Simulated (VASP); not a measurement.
Set up this calculation in VASP 6.6.1, as the native input.

```
Task                               : single point
Functional                         : HSE06
Potentials or basis                : VASP PAW PBE potentials, release 64 (In_d, As, Ga_d)
Cutoff                             : 520 eV
k mesh                             : 1 × 1 × 1
Occupations                        : fermi-dirac, width 0.05 eV
Spin                               : no spin polarisation
Dipole correction                  : no
Grid for exact exchange (PRECFOCK) : Fast
Further INCAR settings             : LREAL = Auto; ALGO = Normal; EDIFF = 1e-07; NBANDS = 326
Share of exact exchange            : 0.25
Screening parameter                : 0.2079 1/Å
```

The system is In7GaAs8.

```
In As Ga
1.0
    12.06692    0.00000    0.00000
     0.00000   12.06692    0.00000
     0.00000    0.00000   12.06692
In As Ga
28 32 4
Cartesian
  0.0034 0.0293 12.0434
  12.0507 0.0661 6.0684
  0.0005 6.0148 12.0386
  12.0437 5.9955 6.0553
  6.0421 0.0162 12.0634
  6.0599 0.0286 6.0438
  6.0294 6.0399 0.0009
  6.0606 6.0182 6.0376
  2.9908 3.0447 12.0607
  2.9898 3.0558 6.0329
  3.0212 9.0227 0.0286
  3.0269 9.0270 6.0014
  9.0799 3.0562 12.0137
  9.0561 9.0228 12.0364
  9.0500 9.0275 6.0620
  3.0225 0.0032 3.0187
  2.9955 0.0290 9.0533
  2.9816 6.0014 9.0525
  9.0609 0.0346 3.0350
  9.0872 0.0607 9.0274
  9.0554 6.0075 3.0500
  0.0066 3.0500 3.0549
  0.0356 9.0336 3.0167
  12.0435 9.0198 9.0530
  6.0398 3.0488 3.0438
  6.0948 3.0477 9.0274
  6.0172 9.0244 3.0234
  6.0734 9.0285 9.0503
  1.4964 1.5189 1.5252
  1.4306 1.6239 7.6163
  1.5742 7.4454 1.5654
  1.5028 7.5341 7.5319
  7.5548 1.5510 1.4854
  7.6330 1.5949 7.4629
  7.5534 7.5265 1.5218
  7.6313 7.4440 7.6156
  4.4621 4.5952 1.5715
  4.5294 4.5293 7.5455
  4.5354 10.5617 1.5065
  4.5346 10.5557 7.5378
  10.5647 4.5295 1.5124
  10.4940 4.4534 7.5916
  10.5691 10.5569 1.4954
  10.5641 10.5613 7.5434
  4.5124 1.5192 4.5419
  4.5493 1.5478 10.5480
  4.4707 7.4403 4.4542
  4.5098 7.5310 10.5427
  10.4963 1.6170 4.6127
  10.6430 1.5960 10.4812
  10.5656 7.5397 4.5341
  10.4826 7.4372 10.4691
  1.5781 4.6229 4.4596
  1.4032 4.4364 10.4617
  1.4931 10.5927 4.5494
  1.5027 10.5321 10.5671
  7.6346 4.4499 4.6237
  7.6093 4.6175 10.4926
  7.5398 10.5435 4.5314
  7.5702 10.5919 10.5396
  9.0753 3.0388 6.0704
  3.0211 6.0269 3.0062
  9.0705 5.9725 9.0240
  12.0083 3.0392 9.0160
```

These files were run (other wordings do the same):

POSCAR

```
In7GaAs8
1.0
   12.0669230000      0.0000000000      0.0000000000
    0.0000000000     12.0669230000      0.0000000000
    0.0000000000      0.0000000000     12.0669230000
In As Ga
28 32 4
Direct
    0.0002810000      0.0024320000      0.9980500000
    0.9986590000      0.0054750000      0.5028980000
    0.0000400000      0.4984520000      0.9976560000
    0.9980740000      0.4968570000      0.5018060000
    0.5007200000      0.0013460000      0.9997080000
    0.5021880000      0.0023680000      0.5008550000
    0.4996630000      0.5005350000      0.0000730000
    0.5022490000      0.4987380000      0.5003420000
    0.2478530000      0.2523190000      0.9994820000
    0.2477700000      0.2532370000      0.4999530000
    0.2503710000      0.7477180000      0.0023670000
    0.2508400000      0.7480780000      0.4973390000
    0.7524590000      0.2532750000      0.9955910000
    0.7504860000      0.7477320000      0.9974730000
    0.7499840000      0.7481210000      0.5023620000
    0.2504810000      0.0002650000      0.2501660000
    0.2482430000      0.0024040000      0.7502560000
    0.2470870000      0.4973410000      0.7501950000
    0.7508880000      0.0028690000      0.2515150000
    0.7530700000      0.0050280000      0.7481140000
    0.7504350000      0.4978490000      0.2527600000
    0.0005450000      0.2527540000      0.2531630000
    0.0029480000      0.7486220000      0.2500010000
    0.9980550000      0.7474830000      0.7502320000
    0.5005260000      0.2526560000      0.2522470000
    0.5050850000      0.2525640000      0.7481090000
    0.4986500000      0.7478590000      0.2505540000
    0.5033090000      0.7482000000      0.7500060000
    0.1240080000      0.1258700000      0.1263930000
    0.1185530000      0.1345780000      0.6311720000
    0.1304560000      0.6170130000      0.1297230000
    0.1245400000      0.6243590000      0.6241770000
    0.6260720000      0.1285310000      0.1230960000
    0.6325580000      0.1321710000      0.6184620000
    0.6259630000      0.6237260000      0.1261120000
    0.6324170000      0.6168960000      0.6311100000
    0.3697760000      0.3808080000      0.1302340000
    0.3753590000      0.3753480000      0.6253010000
    0.3758500000      0.8752580000      0.1248420000
    0.3757910000      0.8747670000      0.6246670000
    0.8755130000      0.3753670000      0.1253330000
    0.8696520000      0.3690620000      0.6291280000
    0.8758770000      0.8748610000      0.1239260000
    0.8754600000      0.8752280000      0.6251290000
    0.3739500000      0.1258990000      0.3763900000
    0.3770030000      0.1282710000      0.8741210000
    0.3704950000      0.6165830000      0.3691280000
    0.3737300000      0.6241020000      0.8736830000
    0.8698390000      0.1340010000      0.3822590000
    0.8819970000      0.1322600000      0.8685890000
    0.8755840000      0.6248250000      0.3757430000
    0.8687060000      0.6163260000      0.8675830000
    0.1307760000      0.3831020000      0.3695700000
    0.1162830000      0.3676500000      0.8669710000
    0.1237390000      0.8778270000      0.3770100000
    0.1245320000      0.8728070000      0.8757120000
    0.6326910000      0.3687670000      0.3831690000
    0.6305920000      0.3826570000      0.8695380000
    0.6248350000      0.8737550000      0.3755240000
    0.6273490000      0.8777610000      0.8734320000
    0.7520820000      0.2518320000      0.5030640000
    0.2503580000      0.4994600000      0.2491260000
    0.7516830000      0.4949480000      0.7478290000
    0.9951420000      0.2518650000      0.7471680000
```

INCAR.step1

```
SYSTEM = In7GaAs8
PREC     = Accurate       ! precision mode
ENCUT    = 520            ! plane-wave cutoff, eV
EDIFF    = 1E-5           ! SCF threshold, eV
ISMEAR   = -1             ! smearing method
SIGMA    = 0.05           ! smearing width, eV
LREAL    = Auto         
LASPH    = .True.         ! aspherical terms in the spheres
NELM     = 80             ! most SCF steps
ALGO     = Normal         ! electronic algorithm
ISIF     = 2              ! what is computed and relaxed
LWAVE    = .True.         ! write WAVECAR
LCHARG   = .False.        ! write CHGCAR
GGA      = PE             ! functional
NBANDS   = 326            ! bands
LUSENCCL = .False.
```

INCAR.step2

```
SYSTEM = In7GaAs8
PREC     = Accurate       ! precision mode
ENCUT    = 520            ! plane-wave cutoff, eV
EDIFF    = 1E-7           ! SCF threshold, eV
ISMEAR   = -1             ! smearing method
SIGMA    = 0.05           ! smearing width, eV
LREAL    = Auto         
LASPH    = .True.         ! aspherical terms in the spheres
NELM     = 80             ! most SCF steps
ALGO     = Normal         ! electronic algorithm
ISIF     = 2              ! what is computed and relaxed
LWAVE    = .False.        ! write WAVECAR
LCHARG   = .False.        ! write CHGCAR
GGA      = PE             ! functional
LHFCALC  = .True.         ! exact exchange
HFSCREEN = 0.2079         ! screening, 1/A
PRECFOCK = Fast         
ISTART   = 1            
NBANDS   = 326            ! bands
LUSENCCL = .False.
```

KPOINTS

```
regular mesh
0
Gamma
  1 1 1
  0 0 0
```

Potentials or basis: VASP PAW PBE potentials, release 64 (In_d, As, Ga_d).

Run with:

```bash
$ cat potpaw_PBE.64/In_d/POTCAR potpaw_PBE.64/As/POTCAR potpaw_PBE.64/Ga_d/POTCAR > POTCAR
$ cp INCAR.step1 INCAR
$ mpirun -np 1 vasp_gam > vasp.out
$ cp INCAR.step2 INCAR
$ mpirun -np 1 vasp_gam > vasp.out
```

It gave:

- Pressure: 0.6 GPa
- Largest force: 0.078 eV/Å

Caveat: the k points lie up to 0.52 Å⁻¹ apart; the PAW data sets were made with another functional, which shifts forces and pressure a little.

It took 26 min on 1 × NVIDIA H100 80GB with 1 thread of AMD EPYC 7R13 Processor (Zen 3), with other jobs on the host, peak memory 1.9 GiB.
